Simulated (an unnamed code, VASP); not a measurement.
**Re in VASP and in the unnamed code**

Contents of INCAR:

```
SYSTEM = Re
PREC = Accurate
ENCUT = 520
EDIFF = 1E-6
ISMEAR = 0
SIGMA = 0.15
LREAL = .False.
LASPH = .True.
NELM = 100
ALGO = Fast
ISIF = 2
LWAVE = .False.
LCHARG = .False.
GGA = PE
NBANDS = 14
```

File KPOINTS:

```
regular mesh
0
Gamma
  18 18 10
  0 0 0
```

POSCAR

```
Re
1.0
    2.8858171185      0.0000000000      0.0000000000
   -1.4429085592      2.4991909353      0.0000000000
    0.0000000000      0.0000000000      4.4842238099
Re
2
Direct
    0.3333333333      0.6666666667      0.2283240079
    0.6666666667      0.3333333333      0.7716759921
```

Input for the unnamed code:

```yaml
crystal:
  lattice:
    - [2.8858171185, 0.0, 0.0]
    - [-1.4429085592, 2.4991909353, 0.0]
    - [0.0, 0.0, 4.4842238099]
  atoms:
    - { symbol: Re, position: [0.3333333333, 0.6666666667, 0.2283240079] }
    - { symbol: Re, position: [0.6666666667, 0.3333333333, 0.7716759921] }
basis:
  ecutwfc: 420
kpoints:
  mp_grid: { grid: [18, 18, 10] }
hamiltonian:
  xc: pbe
scf:
  occupations: { method: gaussian, width: 0.15 }
output:
  forces: true
  stress: true
  eigenvalues: true
```

Change from the starting cell: mode 4 frozen in at -0.097 Å, equal normal strain along x and y +0.0400.

Alike in both runs: task single point; functional PBE; k mesh 18 × 18 × 10; occupations gaussian, width 0.15 eV; no spin polarisation.

```csv
,VASP,unnamed code
version,VASP 6.6.1,unnamed code
potentials or method,"VASP PAW PBE potentials, release 64 (Re)","scalar-relativistic, plane waves, PAW"
plane-wave cutoff (eV),520,420
valence electrons in the cell,14,30
```

|  | VASP | unnamed code | unnamed code less VASP |
| --- | --- | --- | --- |
| gap on the k mesh at the Fermi level (eV) | none | none | - |
| pressure (GPa) | -19.4 | -18.6 | +0.84 |
| traceless stress, the component that is largest in VASP (GPa) | 10.00 | 10.28 | +0.281 |
| rms of the force components (eV/Å) | 0.552 | 0.602 | +0.0501 |

Atom by atom the forces differ by 0.050 eV/Å (rms over components). A gap of «none» marks a metal or a gap that the smearing closes. VASP's potentials hold 14 valence electrons a cell and the unnamed code's 30, so a difference there can come from the potentials and not from the codes.

Spin-orbit coupling is off throughout.

Run times:

|  | VASP | unnamed code |
| --- | --- | --- |
| wall time | not given | 8.7 s |
| run on | 1 core | 1 thread |
| processor | Intel Xeon 6975P-C (Granite Rapids) | Arm Neoverse V1 |
| launch command | `mpirun -np 1 vasp_std > vasp.out` | `dft run input.yaml --threads 1 --pin off --max-ram 2048MiB --backend cpu --events-out ev --progress --plain --runs-dir out` |

Each run was timed once on a host shared with other jobs, which can slow it. A run may also have computed things that aren't shown. The unnamed code was a development build.
